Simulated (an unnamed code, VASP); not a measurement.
## W2N3 in VASP and in the unnamed code

```
CELL_PARAMETERS angstrom
2.88348 0.00000 0.00000
-1.44174 2.49717 0.00000
0.00000 0.00000 15.97271
ATOMIC_POSITIONS crystal
W 0.66667 0.33333 0.15884
W 0.33333 0.66667 0.84116
W 0.33333 0.66667 0.65884
W 0.66667 0.33333 0.34116
N 0.66667 0.33333 0.91051
N 0.33333 0.66667 0.08949
N 0.33333 0.66667 0.41051
N 0.66667 0.33333 0.58949
N 0.66667 0.33333 0.75000
N 0.33333 0.66667 0.25000
```

Alike in both runs: functional PBEsol; k mesh 6 × 6 × 2; occupations gaussian, width 0.1 eV; no spin polarisation.

The unnamed code relaxed the structure, and its values are those at the end. VASP's run is a single point on that final structure, the one shown.

|  | VASP | unnamed code |
| --- | --- | --- |
| version | VASP 6.6.1 | unnamed code |
| potentials or method | VASP PAW PBE potentials, release 64 (W_sv, N) | scalar-relativistic, plane waves, PAW |
| plane-wave cutoff (eV) | 520 | 420 |
| valence electrons in the cell | 86 | 86 |

|  | VASP | unnamed code | unnamed code less VASP |
| --- | --- | --- | --- |
| gap on the k mesh at the Fermi level (eV) | none | none | - |
| pressure (GPa) | 1.6 | -0.1 | -1.71 |
| rms of the force components (eV/Å) | 0.064 | 0.000 | -0.0634 |

VASP's potentials were made for PBE, not for PBEsol. A gap of «none» marks a metal or a gap that the smearing closes. With one functional, cell and mesh, what is left measures potentials, basis and numerics.

The k mesh is coarse, so the values compare programs but aren't converged. Neither program's run includes spin-orbit coupling.

Cost of the runs:

|  | VASP | unnamed code |
| --- | --- | --- |
| wall time | not given | 14 s |
| run on | 1 core | 2 threads |
| processor | Intel Xeon Platinum 8488C (Sapphire Rapids) | Intel Xeon at 2.8 GHz (Skylake/Cascade Lake) |
| launch command | `mpirun -np 1 vasp_std > vasp.out` | `dft run input.yaml --threads 2 --pin off --max-ram 5120MiB --backend cpu --events-out ev --progress --plain --runs-dir out` |

Each run was timed once on a shared host, so it is rough. The unnamed code's time covers its whole relaxation, of 6 steps. The unnamed code was a development build.
